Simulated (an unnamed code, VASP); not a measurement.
**One calculation of KBr, two programs**

File INCAR:

```
PREC     = Accurate       # precision mode
ENCUT    = 520            # plane-wave cutoff, eV
EDIFF    = 1E-7           # SCF threshold, eV
ISMEAR   = 0              # smearing method
SIGMA    = 0.01           # smearing width, eV
LREAL    = F              # projectors in reciprocal space
LASPH    = T              # aspherical terms in the spheres
NELM     = 80             # most SCF steps
ALGO     = Normal         # electronic algorithm
ISIF     = 2              # what is computed and relaxed
LWAVE    = F              # write WAVECAR
LCHARG   = F              # write CHGCAR
NBANDS   = 15             # bands
```

KPOINTS

```
Automatic mesh
0
Gamma
  6 6 6
```

The input POSCAR:

```
KBr
1.0
    0.0000000000      3.6882992699      3.6882992699
    3.6882992699      0.0000000000      3.6882992699
    3.6882992699      3.6882992699      0.0000000000
K Br
1 1
Direct
    0.0000000000      0.0000000000      0.0000000000
    0.2500000000      0.2500000000      0.2500000000
```

Input for the unnamed code:

```yaml
crystal:
  lattice:
    - [0.0, 3.6882992699, 3.6882992699]
    - [3.6882992699, 0.0, 3.6882992699]
    - [3.6882992699, 3.6882992699, 0.0]
  atoms:
    - { symbol: K, position: [0.0, 0.0, 0.0] }
    - { symbol: Br, position: [0.25, 0.25, 0.25] }
kpoints:
  mp_grid: { grid: [6, 6, 6] }
hamiltonian:
  xc: lda
scf:
  occupations: { method: fixed }
output:
  optics: { e_range: [0, 19], de: 0.05, sigma: 0.1 }
```

Alike in both runs: task single point; functional LDA; k mesh 6 × 6 × 6; no spin polarisation.

```csv
,VASP,unnamed code
version,VASP 6.6.1,unnamed code
potentials or method,"VASP PAW LDA potentials, release 64 (K_sv, Br)","plane waves, PAW"
plane-wave cutoff (eV),520,420
occupations,"gaussian, width 0.01 eV",fixed
valence electrons in the cell,16,16
```

```tsv
	VASP	unnamed code	unnamed code less VASP
gap on the k mesh at the Fermi level (eV)	3.99	3.98	-0.007
```

LDA's correlation is that of Perdew and Zunger in VASP and of Perdew and Wang (1992) in the unnamed code.

Time and hardware:

|  | unnamed code | VASP |
| --- | --- | --- |
| wall time | 2.8 s | not given |
| run on | 4 threads | 1 core |
| processor | Intel Xeon at 2.6 GHz (Ice Lake) | Intel Xeon Platinum 8488C (Sapphire Rapids) |
| launch command | `dft run input.yaml --threads 4 --pin off --max-ram 3686MiB --backend cpu --events-out ev --progress --plain --runs-dir out` | `mpirun -np 1 vasp_std > vasp.out` |

Each run was timed once on a shared host, so it is rough. A time includes anything else that the run computed. The unnamed code was a development build. These times show the scale of the cost.
